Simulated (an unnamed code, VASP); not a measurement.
Ti14CuN16 in VASP and in the unnamed code

```
Cu Ti N
1.0
    -4.24659    4.24659    4.24659
     4.24659   -4.24659    4.24659
     4.24659    4.24659   -4.24659
Cu Ti N
1 14 16
Direct
  0.04699 0.09446 0.04773
  0.99507 0.25083 0.75230
  0.00783 0.50041 0.49295
  0.00371 0.74408 0.24660
  0.23999 0.99331 0.75367
  0.25551 0.25080 0.49965
  0.24592 0.74408 0.00433
  0.49054 0.98140 0.49124
  0.49890 0.25081 0.25610
  0.49230 0.50044 0.00851
  0.49785 0.74409 0.74077
  0.75301 0.99322 0.24060
  0.75151 0.25080 0.99566
  0.75528 0.51090 0.75599
  0.74014 0.74407 0.49855
  0.99859 0.99747 0.49926
  0.98647 0.25078 0.26470
  0.99359 0.49578 0.99426
  0.99625 0.73616 0.74029
  0.25059 0.99431 0.25126
  0.26397 0.25073 0.98715
  0.24749 0.49526 0.74815
  0.25064 0.75727 0.50703
  0.49858 0.99746 0.99926
  0.49968 0.24679 0.74747
  0.50189 0.49579 0.50255
  0.50640 0.75734 0.25133
  0.74344 0.99431 0.74411
  0.74681 0.24680 0.50035
  0.74749 0.49527 0.24817
  0.73964 0.73623 0.99696
```

Alike in both runs: functional PBE; k mesh 3 × 3 × 3; occupations methfessel-paxton of order 1, width 0.1 eV; no spin polarisation.

The unnamed code relaxed the structure, and its values are those at the end. VASP's run is a single point on that final structure, the one shown.

|  | VASP | unnamed code |
| --- | --- | --- |
| version | VASP 6.6.1 | unnamed code |
| potentials or method | VASP PAW PBE potentials, release 64 (Cu, Ti_sv, N) | plane-wave PAW DFT |
| plane-wave cutoff (eV) | 520 | 420 |
| valence electrons in the cell | 259 | 267 |

```tsv
	VASP	unnamed code	unnamed code less VASP
rms of the force components (eV/Å)	0.009	0.004	-0.0049
```

VASP's potentials hold 259 valence electrons a cell and the unnamed code's 267, so a difference there can come from the potentials and not from the codes.

How long it took:

- unnamed code: 45 s of wall time on 8 threads of an Intel Xeon 6975P-C (Granite Rapids), started by `dft run input.yaml --threads 8 --pin off --max-ram 18841MiB --backend cpu --events-out ev --progress --plain --runs-dir out`.

Each run was timed once on a host shared with other jobs, which can slow it. The unnamed code's time covers its whole relaxation, of 9 steps. The unnamed code was a development build.
